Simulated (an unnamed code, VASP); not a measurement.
**FeS2: VASP beside the unnamed code**

Contents of INCAR:

```
SYSTEM = FeS2
PREC = Accurate
ENCUT = 600
EDIFF = 1E-6
ISMEAR = -1
SIGMA = 0.02
LREAL = .FALSE.
LASPH = .TRUE.
NELM = 120
ALGO = Normal
ISIF = 2
LWAVE = .FALSE.
LCHARG = .FALSE.
GGA = PE
NBANDS = 29
GGA_COMPAT = .FALSE.
```

KPOINTS

```
regular mesh
0
G
  6 6 8
  0 0 0
```

File POSCAR:

```
FeS2
1.0
    4.4308093685      0.0000000000      0.0000000000
    0.0000000000      5.4005596105      0.0000000000
    0.0000000000      0.0000000000      3.3792368070
Fe S
2 4
Direct
    0.5000000000      0.5000000000      0.5000000000
    0.0000000000      0.0000000000      0.0000000000
    0.2990463062      0.8778422774      0.5000000000
    0.7009536938      0.1221577226      0.5000000000
    0.2009536938      0.3778422774      0.0000000000
    0.7990463062      0.6221577226      0.0000000000
```

Input for the unnamed code:

```yaml
crystal:
  lattice:
    - [4.4308093685, 0.0, 0.0]
    - [0.0, 5.4005596105, 0.0]
    - [0.0, 0.0, 3.379236807]
  atoms:
    - { symbol: Fe, position: [0.5, 0.5, 0.5] }
    - { symbol: Fe, position: [0.0, 0.0, 0.0] }
    - { symbol: S, position: [0.2990463062, 0.8778422774, 0.5] }
    - { symbol: S, position: [0.7009536938, 0.1221577226, 0.5] }
    - { symbol: S, position: [0.2009536938, 0.3778422774, 0.0] }
    - { symbol: S, position: [0.7990463062, 0.6221577226, 0.0] }
kpoints:
  mp_grid: { grid: [6, 6, 8] }
  band_path:
    path:
      - [0.0, 0.0, 0.0]
      - [0.5, 0.0, 0.0]
      - [0.5, 0.5, 0.0]
      - [0.0, 0.5, 0.0]
      - [0.0, 0.0, 0.5]
      - [0.5, 0.0, 0.5]
      - [0.5, 0.5, 0.5]
      - [0.0, 0.5, 0.5]
      - [0.0, 0.5, 0.35]
      - [0.414062, 0.0, 0.0]
    npoints: 1
hamiltonian:
  xc: pbe
scf:
  occupations: { method: fermi_dirac, width: 0.02 }
  n_extra_bands: 5
output:
  forces: true
  stress: true
  eigenvalues: true
```

Alike in both runs: task single point; functional PBE; k mesh 6 × 6 × 8; occupations fermi-dirac, width 0.02 eV; no spin polarisation.

```csv
,VASP,unnamed code
version,VASP 6.6.1,unnamed code
potentials or method,"VASP PAW PBE potentials, release 64 (Fe, S)","plane waves, PAW"
plane-wave cutoff (eV),600,420
valence electrons in the cell,40,56
```

VASP gave:

* gap on the k mesh at the Fermi level (eV): 0.89
* pressure (GPa): 0.9
* traceless stress, the component that is largest in VASP (GPa): -0.22
* rms of the force components (eV/Å): 0.120

Problem. What did the unnamed code give for the same quantities?

Solution. gap on the k mesh at the Fermi level (eV): 0.91; pressure (GPa): 0.8; traceless stress, the component that is largest in VASP (GPa): -0.37; rms of the force components (eV/Å): 0.157.

Atom by atom the forces differ by 0.038 eV/Å (rms over components). VASP's potentials hold 40 valence electrons a cell and the unnamed code's 56, so a difference there can come from the potentials and not from the codes.

Time and hardware:

|  | VASP | unnamed code |
| --- | --- | --- |
| wall time | not given | 3.7 s |
| run on | 1 core | 4 threads |
| processor | Intel Xeon 6975P-C (Granite Rapids) | Intel Xeon Platinum 8488C (Sapphire Rapids) |
| launch command | `mpirun -np 1 vasp_std > vasp.out` | `dft run input.yaml --threads 4 --pin off --max-ram 4608MiB --backend cpu --events-out ev --progress --plain --runs-dir out` |

Each time is that of a single run on a shared host, so it is rough. A time includes anything else that the run computed. The unnamed code was a development build. These times show the scale of the cost.
